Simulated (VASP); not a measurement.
Input of a VASP 6.6.1 run:

INCAR

```
PREC = Accurate
ENCUT = 500
EDIFF = 1E-6
ISMEAR = 0
SIGMA = 0.05
LREAL = False
LASPH = True
NELM = 120
ALGO = Normal
ISIF = 2
LWAVE = False
LCHARG = False
GGA = PS
NBANDS = 11
GGA_COMPAT = False
```

Contents of KPOINTS:

```
regular mesh
0
Gamma
  18 18 18
```

File POSCAR:

```
Hf
1.0
   -1.6974635789      1.6974635789      1.6974635789
    1.6974635789     -1.6974635789      1.6974635789
    1.6974635789      1.6974635789     -1.6974635789
Hf
1
Direct
    0.0000000000      0.0000000000      0.0000000000
```

Potentials or basis: VASP PAW PBE potentials, release 64 (Hf_pv).

The run is started by

```bash
$ cat potpaw_PBE.64/Hf_pv/POTCAR > POTCAR
$ mpirun -np 1 vasp_std > vasp.out
```

**Question.** Predict the band gap on the k mesh.

**Answer.** Zero (bands 5 and 6 overlap by 2.39 eV).

**Question.** Predict the pressure.

**Answer.** 10.0 GPa.

Caveat: the cell stands under pressure; the PAW data sets were made with another functional, which shifts forces and pressure a little; spin-orbit coupling is left out, which moves the levels of the heavy elements.

The PBEsol single point behind this took 28 s of wall time on one MPI rank of Intel Xeon 8481C. The host was shared, so the time is rough.
